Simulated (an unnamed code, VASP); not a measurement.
# MoS2: VASP beside the unnamed code

```
Mo S
1.0
     3.12220    0.00000    0.00000
    -1.56110    2.70390    0.00000
     0.00000    0.00000   12.07944
Mo S
2 4
Direct
  0.66667 0.33333 0.25000
  0.33333 0.66667 0.75000
  0.66667 0.33333 0.62134
  0.33333 0.66667 0.37866
  0.66667 0.33333 0.87866
  0.33333 0.66667 0.12134
```

Alike in both runs: functional LDA; k mesh 12 × 12 × 4; occupations gaussian, width 0.02 eV; no spin polarisation.

The unnamed code relaxed the structure, and its values are those at the end. VASP's run is a single point on that final structure, the one shown.

|  | VASP | unnamed code |
| --- | --- | --- |
| version | VASP 6.6.1 | unnamed code |
| potentials or method | VASP PAW LDA potentials, release 64 (Mo_sv, S) | scalar-relativistic, plane waves, PAW |
| plane-wave cutoff (eV) | 520 | 420 |
| valence electrons in the cell | 52 | 52 |

```csv
,VASP,unnamed code,unnamed code less VASP
gap on the k mesh at the Fermi level (eV),0.74,0.73,-0.011
least direct gap on the mesh (eV),1.77,1.76,-0.007
pressure (GPa),0.1,0.0,-0.11
rms of the force components (eV/Å),0.008,0.000,-0.0076
```

LDA's correlation is that of Perdew and Zunger in VASP and of Perdew and Wang (1992) in the unnamed code.

How long it took:

- unnamed code: 3.2 s of wall time on 4 threads of an Intel Xeon 6975P-C (Granite Rapids), started by `dft run input.yaml --threads 4 --pin off --max-ram 8192MiB --backend cpu --events-out ev --progress --plain --runs-dir out`.

Each time is that of a single run on a shared host, so it is rough. The unnamed code's time covers its whole relaxation, of 2 steps. The unnamed code was a development build. These times show the scale of the cost.
